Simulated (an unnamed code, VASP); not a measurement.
# AlNi: VASP and the unnamed code over several settings

```
Ni Al
1.0
     2.30068   -1.39468    0.00000
     2.30068    1.39468    0.00000
    -1.35645    0.00000    3.88084
Ni Al
1 1
Direct
  0.50000 0.50000 0.50000
  0.00000 0.00000 0.00000
```

Single points on this cell with VASP 6.6.1 and the unnamed code. Each row is one pair of runs. Alike in all rows: spin: collinear, typed start; k mesh: 11 × 11 × 7; VASP's potentials, cutoff: VASP PAW PBE potentials, release 64 (Ni, Al), 600 eV; the unnamed code's potentials, cutoff: unnamed-code PAW, 420 eV.

| level | smearing | gap on the k mesh at the Fermi level (eV), VASP | gap on the k mesh at the Fermi level (eV), the unnamed code | pressure (GPa), VASP | pressure (GPa), the unnamed code | net moment per atom (μB), VASP | net moment per atom (μB), the unnamed code |
| --- | --- | --- | --- | --- | --- | --- | --- |
| PBE | gaussian, width 0.02 eV | none | none | 2.0 | 1.9 | 0.00 | 0.00 |
| PBE | gaussian, width 0.021 eV | none | none | 2.0 | 1.9 | 0.00 | 0.00 |
| PBE | gaussian, width 0.022 eV | none | none | 2.0 | 1.9 | 0.00 | 0.00 |
| PBE | gaussian, width 0.023 eV | none | none | 2.0 | 1.9 | 0.00 | 0.00 |

Pressure (GPa): the two programs differ by at most 0.07; net moment per atom (μB): the two programs differ by at most 0.

VASP's potentials hold 13 valence electrons a cell and the unnamed code's 21, so a difference there can come from the potentials and not from the codes.

A gap of «none» marks a metal or a gap that the smearing closes.

Wall times: PBE single point in the unnamed code (4 runs), 22 to 37 s each on 2 threads of AMD EPYC (Zen 3). The times give a sense of scale, and aren't a controlled comparison. The hosts were shared with other jobs. The unnamed code was a development build.
